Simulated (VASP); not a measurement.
Wanted: the native input for a VASP 6.6.1 run.

```yaml
Task: single point
Functional: PBE
Potentials_or_basis: VASP PAW PBE potentials, release 64 (In_d, Se)
Cutoff: 400 eV
k_mesh: 24 × 24 × 1
Occupations: gaussian, width 0.05 eV
Spin: no spin polarisation
Dipole_correction: no
Further_INCAR_settings: ALGO = Normal; EDIFF = 1e-06; NBANDS = 27; NELMDL = -8
```

The structure of InSe lies in POSCAR:

```
InSe
1.0
    3.9999993000      0.0000000000      0.0000000000
   -1.9999996500      3.4641010100      0.0000000000
    0.0000000000      0.0000000000     18.3517771400
In Se
2 2
Direct
    0.6666666700      0.3333333300      0.5762703000
    0.6666666700      0.3333333300      0.4237297000
    0.0000000000      0.0000000000      0.6458335300
    0.0000000000      0.0000000000      0.3541664700
```

One way to write it, as run:

INCAR

```
PREC = Accurate ; ENCUT = 400
EDIFF = 1E-6 ; ISMEAR = 0
SIGMA = 0.05 ; LREAL = False
LASPH = True ; NELM = 120
ALGO = Normal ; ISIF = 2
LWAVE = False ; LCHARG = False
GGA = PE ; NBANDS = 27
GGA_COMPAT = False ; NELMDL = -8
```

KPOINTS

```
regular mesh
0
Gamma
  24 24 1
```

Potentials or basis: VASP PAW PBE potentials, release 64 (In_d, Se).

Launch:

```console
$ cat potpaw_PBE.64/In_d/POTCAR potpaw_PBE.64/Se/POTCAR > POTCAR
$ mpirun -np 1 vasp_std > vasp.out
```

Results of the run:

The largest force is 0.317 eV/Å and the band gap on the k mesh is 1.65 eV (least direct gap 1.73 eV).

Caveat: there is no dipole correction, which matters where the two faces differ; spin-orbit coupling is left out, which moves the levels of the heavy elements.

It took 9.5 min on 1 thread of Oxide Virtual Turin-like Processor, on a shared host, peak memory 0.42 GiB.
